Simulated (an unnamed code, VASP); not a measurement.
Two plane-wave programs on MgF2

```
Mg F
1.0
     0.00000    2.49922    2.49922
     2.49922    0.00000    2.49922
     2.49922    2.49922    0.00000
Mg F
1 2
Cartesian
  0.0000 0.0000 0.0000
  1.2496 1.2496 1.2496
  3.7488 3.7488 3.7488
```

Change from the starting cell: species swapped into the CaF2 type (Fm-3m, No. 225).

Alike in both runs: task single point; functional PBE; k mesh 6 × 6 × 6; occupations gaussian, width 0.1 eV; no spin polarisation.

```csv
,VASP,unnamed code
version,VASP 6.6.1,unnamed code
potentials or method,"VASP PAW PBE potentials, release 64 (Mg_sv, F), cutoff 840 eV","scalar-relativistic, plane waves, PAW"
valence electrons in the cell,24,24
```

```tsv
	VASP	unnamed code	unnamed code less VASP
gap on the k mesh at the Fermi level (eV)	6.17	6.18	+0.011
least direct gap on the mesh (eV)	6.81	6.82	+0.011
pressure (GPa)	0.0	0.0	+0.04
```

How long it took:

- unnamed code: 2.7 s of wall time on 1 thread of an Intel Xeon at 2.5 GHz (Skylake/Cascade Lake), started by `dft run input.yaml --threads 1 --pin off --max-ram 2560MiB --backend cpu --events-out ev --progress --plain --runs-dir out`.

Each run was timed once on a host shared with other jobs, which can slow it. A run may also have computed things that aren't shown. The unnamed code was a development build.
